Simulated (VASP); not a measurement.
Here is a VASP 6.6.1 calculation.

The input INCAR:

```
PREC = Accurate
ENCUT = 400
EDIFF = 1E-6
ISMEAR = 0
SIGMA = 0.05
LREAL = F
LASPH = T
NELM = 120
ALGO = Normal
ISIF = 2
LWAVE = F
LCHARG = F
LDIPOL = T
IDIPOL = 3
DIPOL = 0.5 0.5 0.455
GGA = PE
NBANDS = 33
GGA_COMPAT = F
NELMDL = -8
```

File KPOINTS:

```
regular mesh
0
Gamma
  12 12 1
```

POSCAR

```
TiSe2
1.0
    3.5442885271      0.0000000000      0.0000000000
   -1.7721442636      3.0694439028      0.0000000000
    0.0000000000      0.0000000000     41.9050423468
Se Ti
4 2
Direct
    0.6666666667      0.3333333333      0.3379643452
    0.3333333333      0.6666666667      0.4117108887
    0.6666666667      0.3333333333      0.4976079002
    0.3333333333      0.6666666667      0.5713544437
    0.0000000000      0.0000000000      0.3748880043
    0.0000000000      0.0000000000      0.5344307846
```

Potentials or basis: VASP PAW PBE potentials, release 64 (Se, Ti_sv).

The run is started by

```console
$ cat potpaw_PBE.64/Se/POTCAR potpaw_PBE.64/Ti_sv/POTCAR > POTCAR
$ mpirun -np 1 vasp_std > vasp.out
```

Q: Estimate the largest force.

A: 0.023 eV/Å.

Q: Estimate the band gap on the k mesh.

A: Zero (bands 24 and 25 overlap by 0.50 eV).

Forces in eV/Å, atoms in the order of the input:
```
Se   0.000  0.000 -0.023
Se   0.000  0.000  0.022
Se   0.000  0.000 -0.022
Se   0.000  0.000  0.023
Ti   0.000  0.000  0.001
Ti   0.000  0.000 -0.001
```

The PBE single point behind this (6 atoms in its input) took 13 min of wall time on one MPI rank of Intel Xeon 8259CL. The host was shared, so the time is rough.
